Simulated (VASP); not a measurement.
# NbRu (Pm-3m) in VASP: notebook

The runs below take NbRu through single point, with LDA.

Everything below comes from runs of VASP 6.6.1. Logs are shortened: lines on timing, memory, paths and dates and some standing lists are left out, and cuts for length are marked.

### 1 The cell of the first run

The structure is cubic, space group Pm-3m (No. 221). Conventional cell: a = 3.246 Å, b = 3.246 Å, c = 3.246 Å, α = 90.00°, β = 90.00°, γ = 90.00°. Within 3.7 Å of Ru (site symmetry m-3m) lie 8 Nb at 2.81 Å and 6 Ru at 3.25 Å. Nb (site symmetry m-3m) has 8 Ru at 2.81 Å and 6 Nb at 3.25 Å within 3.7 Å.

### 2 Single point, LDA

Input file INCAR:

```
SYSTEM = NbRu
PREC = Accurate
ENCUT = 500
EDIFF = 1E-6
ISMEAR = 0
SIGMA = 0.05
LREAL = .False.
LASPH = .True.
NELM = 120
ALGO = Normal
ISIF = 2
LWAVE = .False.
LCHARG = .True.
LELF = .True.
LVHAR = .True.
NBANDS = 20
GGA_COMPAT = .False.
```

Input file KPOINTS:

```
regular mesh
0
Gamma
  13 13 13
  0 0 0
```

Input file POSCAR:

```
NbRu
1.0
    3.2464472266      0.0000000000      0.0000000000
    0.0000000000      3.2464472266      0.0000000000
    0.0000000000      0.0000000000      3.2464472266
Ru Nb
1 1
Direct
    0.5000000000      0.5000000000      0.5000000000
    0.0000000000      0.0000000000      0.0000000000
```

Potentials or basis: VASP PAW LDA potentials, release 64 (Ru_pv, Nb_sv).

Command:

```sh
$ cat potpaw_LDA.64/Ru_pv/POTCAR potpaw_LDA.64/Nb_sv/POTCAR > POTCAR
$ mpirun -np 1 vasp_std > vasp.out
```

OUTCAR:

```text
SYSTEM = NbRu
   PREC = Accurate
   ENCUT = 500
   EDIFF = 1E-6
   ISMEAR = 0
   LREAL = .False.
   LASPH = .True.
   NELM = 120
   ISIF = 2

 ion  position               nearest neighbor table
   1  0.500  0.500  0.500-   2 2.81   2 2.81   2 2.81   2 2.81   2 2.81   2 2.81   2 2.81   2 2.81

   2  0.000  0.000  0.000-   1 2.81   1 2.81   1 2.81   1 2.81   1 2.81   1 2.81   1 2.81   1 2.81

  LATTYP: Found a simple cubic cell.
 ALAT       =     3.2464472266

  Lattice vectors:

 A1 = (   3.2464472266,   0.0000000000,   0.0000000000)
 A2 = (   0.0000000000,   3.2464472266,   0.0000000000)
 A3 = (   0.0000000000,   0.0000000000,   3.2464472266)

Analysis of symmetry for initial positions (statically):
=====================================================================
 Subroutine PRICEL returns:
 Original cell was already a primitive cell.

 Routine SETGRP: Setting up the symmetry group for a
 simple cubic supercell.

 Subroutine GETGRP returns: Found 48 space group operations
 (whereof 48 operations were pure point group operations)
 out of a pool of 48 trial point group operations.

The static configuration has the point symmetry O_h .

Analysis of symmetry for dynamics (positions and initial velocities):
=====================================================================
 Subroutine PRICEL returns:
 Original cell was already a primitive cell.

 Routine SETGRP: Setting up the symmetry group for a
 simple cubic supercell.

 Subroutine GETGRP returns: Found 48 space group operations
 (whereof 48 operations were pure point group operations)
 out of a pool of 48 trial point group operations.

The dynamic configuration has the point symmetry O_h .

 Subroutine INISYM returns: Found 48 space group operations
 (whereof 48 operations are pure point group operations),
 and found     1 'primitive' translations

----------------------------------------------------------------------------------------

                                     Primitive cell

  volume of cell :      34.2157

  direct lattice vectors                    reciprocal lattice vectors
     3.246447227  0.000000000  0.000000000     0.308029033  0.000000000  0.000000000
     0.000000000  3.246447227  0.000000000     0.000000000  0.308029033  0.000000000
     0.000000000  0.000000000  3.246447227     0.000000000  0.000000000  0.308029033

  length of vectors
     3.246447227  3.246447227  3.246447227     0.308029033  0.308029033  0.308029033

  position of ions in fractional coordinates (direct lattice)
     0.500000000  0.500000000  0.500000000
     0.000000000  0.000000000  0.000000000

  ion indices of the primitive-cell ions
   primitive index   ion index
                 1           1
                 2           2

----------------------------------------------------------------------------------------

 KPOINTS: regular mesh

Automatic generation of k-mesh.
 Grid dimensions read from file:
 generate k-points for:   13   13   13

 Generating k-lattice:

  Cartesian coordinates                     Fractional coordinates (reciprocal lattice)
     0.023694541  0.000000000  0.000000000     0.076923077  0.000000000  0.000000000
     0.000000000  0.023694541  0.000000000     0.000000000  0.076923077  0.000000000
     0.000000000  0.000000000  0.023694541     0.000000000  0.000000000  0.076923077

  Length of vectors
     0.023694541  0.023694541  0.023694541

  Shift w.r.t. Gamma in fractional coordinates (k-lattice)
     0.000000000  0.000000000  0.000000000

 Subroutine IBZKPT returns following result:
 ===========================================

 Found     84 irreducible k-points:

 Following reciprocal coordinates:
            Coordinates               Weight
  0.000000  0.000000  0.000000      1.000000
  0.076923  0.000000  0.000000      6.000000
  0.153846  0.000000  0.000000      6.000000
  0.230769  0.000000  0.000000      6.000000
  0.307692  0.000000  0.000000      6.000000
  0.384615  0.000000  0.000000      6.000000
[... 16 lines left out ...]
  0.307692  0.307692  0.000000     12.000000
  0.384615  0.307692  0.000000     24.000000
 [... further k-points ...]
   k-points           NKPTS =     84   k-points in BZ     NKDIM =     84   number of bands    NBANDS=     20
   number of dos      NEDOS =    301   number of ions     NIONS =      2
   total plane-waves  NPLWV =  13824
   dimension x,y,z NGX =    24 NGY =   24 NGZ =   24
   dimension x,y,z NGXF=    48 NGYF=   48 NGZF=   48
   ions per type =               1   1
   NGX,Y,Z   is equivalent  to a cutoff of  12.29, 12.29, 12.29 a.u.
   NGXF,Y,Z  is equivalent  to a cutoff of  24.58, 24.58, 24.58 a.u.
 SYSTEM =  NbRu
   PREC   = accura    normal or accurate (medium, high low for compatibility)
   ISTART =      0    job   : 0-new  1-cont  2-samecut
   ICHARG =      2    charge: 1-file 2-atom 10-const
   ISPIN  =      1    spin polarized calculation?
   LNONCOLLINEAR =      F non collinear calculations
   LSORBIT =      F    spin-orbit coupling
   LASPH  =      T    aspherical Exc in radial PAW
   ENCUT  =  500.0 eV  36.75 Ry    6.06 a.u.   5.92  5.92  5.92*2*pi/ulx,y,z
   NELM   =    120;   NELMIN=  2; NELMDL= -5     # of ELM steps
   EDIFF  = 0.1E-05   stopping-criterion for ELM
   LREAL  =      F    real-space projection
   EDIFFG = 0.1E-04   stopping-criterion for IOM
   NSW    =      0    number of steps for IOM
   IBRION =     -1    ionic relax: 0-MD 1-quasi-New 2-CG
   NFREE  =      0    steps in history (QN), initial steepest desc. (CG)
   ISIF   =      2    stress and relaxation
   ISYM   =      2    0-nonsym 1-usesym 2-fastsym
   POTIM  = 0.5000    time-step for ionic-motion
   TEBEG  =    0.0;   TEEND  =   0.0 temperature during run
   PSTRESS=    0.0 pullay stress
   NELECT =      27.0000    total number of electrons
   NUPDOWN=      -1.0000    fix difference up-down
   EMIN   =  10.00;   EMAX   =-10.00  energy-range for DOS
   EFERMI =   0.00;   METHOD = LEGACY
   ISMEAR =     0;   SIGMA  =   0.05  broadening in eV -4-tet -1-fermi 0-gaus
   EFERMI_NEDOS =   21; number of points for ismear=-14 and -15
   IALGO  =     38    algorithm
   IMIX   =      4    mixing-type and parameters
     AMIX     =   0.40;   BMIX     =  1.00
     AMIX_MAG =   1.60;   BMIX_MAG =  1.00
  volume/ion in A,a.u.               =      17.11       115.45
  Fermi-wavevector in a.u.,A,eV,Ry     =   1.512822  2.858818 31.138694  2.288629
  Thomas-Fermi vector in A             =   2.622695
   LORBIT       =      0    0 simple, 1 ext, 2 COOP (PROOUT), +10 PAW based schemes
   GGA     = CA    functional components
   LHFCALC =     F    Hartree Fock is set to
   AEXX    =    0.0000 exact exchange contribution
   IVDW    =     0    specifies the selected vdW correction
   LEPSILON=     F    determine dielectric tensor
   LRPA    =     F    only Hartree local field effects (RPA)
 non-spin polarized calculation
 Gauss-broadening in eV      SIGMA  =   0.05
  energy-cutoff  :      500.00
  volume of cell :       34.22
 maximum number of plane-waves:       895
 NGX is ok and might be reduce to    24

 number of electron      27.0000008 magnetization

 Free energy of the ion-electron system (eV)
  ---------------------------------------------------
  ext. energy  EPLUGINS =         0.00000000
  ---------------------------------------------------
  free energy    TOTEN  =       -21.90578919 eV

  energy without entropy =      -21.90213144  energy(sigma->0) =      -21.90396032

 E-fermi :  11.2138     XC(G=0): -13.0066

 val. band max:       11.2088794565   @ k =   0.4615   0.2308   0.0769
 cond. band min:      11.2215486920   @ k =   0.4615   0.3846   0.3077
 fundamental gap:      0.0126692355
 Fermi energy:        11.2138195762

 k-point     1 :       0.0000    0.0000    0.0000
  band No.  band energies     occupation
      1     -44.1552      2.00000
      2     -31.5344      2.00000
      3     -31.5344      2.00000
      4     -31.5344      2.00000
      5     -20.1891      2.00000
      6     -20.1891      2.00000
[... 12 lines left out ...]
     19      19.1483      0.00000
     20      19.1483      0.00000

 k-point     2 :       0.0769    0.0000    0.0000
  band No.  band energies     occupation
      1     -44.1540      2.00000
      2     -31.5385      2.00000
      3     -31.5338      2.00000
      4     -31.5338      2.00000
      5     -20.2077      2.00000
      6     -20.1887      2.00000
[... 12 lines left out ...]
     19      18.7601      0.00000
     20      19.5853      0.00000

 k-point     3 :       0.1538    0.0000    0.0000
  band No.  band energies     occupation
      1     -44.1507      2.00000
      2     -31.5496      2.00000
      3     -31.5321      2.00000
      4     -31.5321      2.00000
      5     -20.2590      2.00000
      6     -20.1875      2.00000
[... 12 lines left out ...]
     19      17.8174      0.00000
     20      20.6636      0.00000

 k-point     4 :       0.2308    0.0000    0.0000
  band No.  band energies     occupation
      1     -44.1461      2.00000
      2     -31.5653      2.00000
      3     -31.5296      2.00000
      4     -31.5296      2.00000
      5     -20.3305      2.00000
      6     -20.1859      2.00000
[... 12 lines left out ...]
     19      16.7011      0.00000
     20      21.4411      0.00000

 k-point     5 :       0.3077    0.0000    0.0000
  band No.  band energies     occupation
      1     -44.1412      2.00000
      2     -31.5818      2.00000
      3     -31.5269      2.00000
      4     -31.5269      2.00000
      5     -20.4055      2.00000
      6     -20.1842      2.00000
[... 12 lines left out ...]
     19      15.7265      0.00000
     20      21.3604      0.00000

 k-point     6 :       0.3846    0.0000    0.0000
  band No.  band energies     occupation
      1     -44.1371      2.00000
      2     -31.5955      2.00000
      3     -31.5247      2.00000
      4     -31.5247      2.00000
      5     -20.4671      2.00000
      6     -20.1828      2.00000
[... 12 lines left out ...]
     19      15.1466      0.00000
     20      21.3603      0.00000

 k-point     7 :       0.4615    0.0000    0.0000
  band No.  band energies     occupation
      1     -44.1348      2.00000
      2     -31.6032      2.00000
      3     -31.5235      2.00000
      4     -31.5235      2.00000
      5     -20.5016      2.00000
      6     -20.1820      2.00000
[... 12 lines left out ...]
     19      14.9651      0.00000
     20      21.3603      0.00000
[... 277 lines left out ...]
 k-point    20 :       0.3077    0.2308    0.0000
  band No.  band energies     occupation
      1     -44.1307      2.00000
      2     -31.5838      2.00000
      3     -31.5627      2.00000
      4     -31.5231      2.00000
      5     -20.3859      2.00000
      6     -20.3042      2.00000
[... 12 lines left out ...]
     19      16.8299      0.00000
     20      20.6816      0.00000

 k-point    21 :       0.3846    0.2308    0.0000
  band No.  band energies     occupation
      1     -44.1262      2.00000
      2     -31.5985      2.00000
      3     -31.5630      2.00000
      4     -31.5212      2.00000
      5     -20.4404      2.00000
      6     -20.2990      2.00000
[... 12 lines left out ...]
     19      15.7693      0.00000
     20      21.5707      0.00000

 k-point    22 :       0.4615    0.2308    0.0000
  band No.  band energies     occupation
      1     -44.1236      2.00000
      2     -31.6070      2.00000
      3     -31.5630      2.00000
      4     -31.5201      2.00000
      5     -20.4714      2.00000
      6     -20.2957      2.00000
[... 12 lines left out ...]
     19      15.0586      0.00000
     20      22.0219      0.00000

 k-point    23 :       0.3077    0.3077    0.0000
  band No.  band energies     occupation
      1     -44.1250      2.00000
      2     -31.5876      2.00000
      3     -31.5793      2.00000
      4     -31.5210      2.00000
      5     -20.3846      2.00000
      6     -20.3587      2.00000
[... 12 lines left out ...]
     19      16.5753      0.00000
     20      20.3947      0.00000

 k-point    24 :       0.3846    0.3077    0.0000
  band No.  band energies     occupation
      1     -44.1203      2.00000
      2     -31.6003      2.00000
      3     -31.5834      2.00000
      4     -31.5193      2.00000
      5     -20.4264      2.00000
      6     -20.3606      2.00000
[... 12 lines left out ...]
     19      15.7453      0.00000
     20      20.8192      0.00000

 [... further k-points ...]

------------------------ aborting loop because EDIFF is reached ----------------------------------------

  FORCE on cell =-STRESS in cart. coord.  units (eV):
  Direction    XX          YY          ZZ          XY          YZ          ZX
  --------------------------------------------------------------------------------------
  -------------------------------------------------------------------------------------
  Total       -5.2888714     -5.2888714     -5.2888714      0.0000000      0.0000000     -0.0000000
  in kB     -247.6558244   -247.6558244   -247.6558244      0.0000000      0.0000000     -0.0000000
  external PRESSURE =    -247.6558244 kB  Pullay stress =       0.0000000 kB

 VOLUME and BASIS-vectors are now :
 -----------------------------------------------------------------------------
  energy-cutoff  :      500.00
  volume of cell :       34.22
      direct lattice vectors                 reciprocal lattice vectors
     3.246447227  0.000000000  0.000000000     0.308029033  0.000000000  0.000000000
     0.000000000  3.246447227  0.000000000     0.000000000  0.308029033  0.000000000
     0.000000000  0.000000000  3.246447227     0.000000000  0.000000000  0.308029033

 POSITION                                       TOTAL-FORCE (eV/Angst)
 -----------------------------------------------------------------------------------
      1.62322      1.62322      1.62322         0.000000      0.000000      0.000000
      0.00000      0.00000      0.00000         0.000000      0.000000      0.000000
 -----------------------------------------------------------------------------------
    total drift:                                0.000000      0.000000     -0.000000

  FREE ENERGIE OF THE ION-ELECTRON SYSTEM (eV)
  ---------------------------------------------------
  free  energy   TOTEN  =       -21.9057891881 eV

  energy  without entropy=      -21.9021314445  energy(sigma->0) =      -21.90396032
```

It took 21 s on 1 thread of Intel Xeon 8481C, shared host; peak memory 0.17 GiB.

Results:

| Quantity | Value |
| --- | --- |
| Free energy | -21.9058 eV |
| Pressure | -24.8 GPa |
| Band gap on the k mesh | zero (an odd number of electrons rules out a gap without spin polarisation) |

Caveat: the cell stands under tension.

(Part 1 of 2 ends here.)

The gap in the log of VASP goes by the Fermi energy; the results here count the filled bands.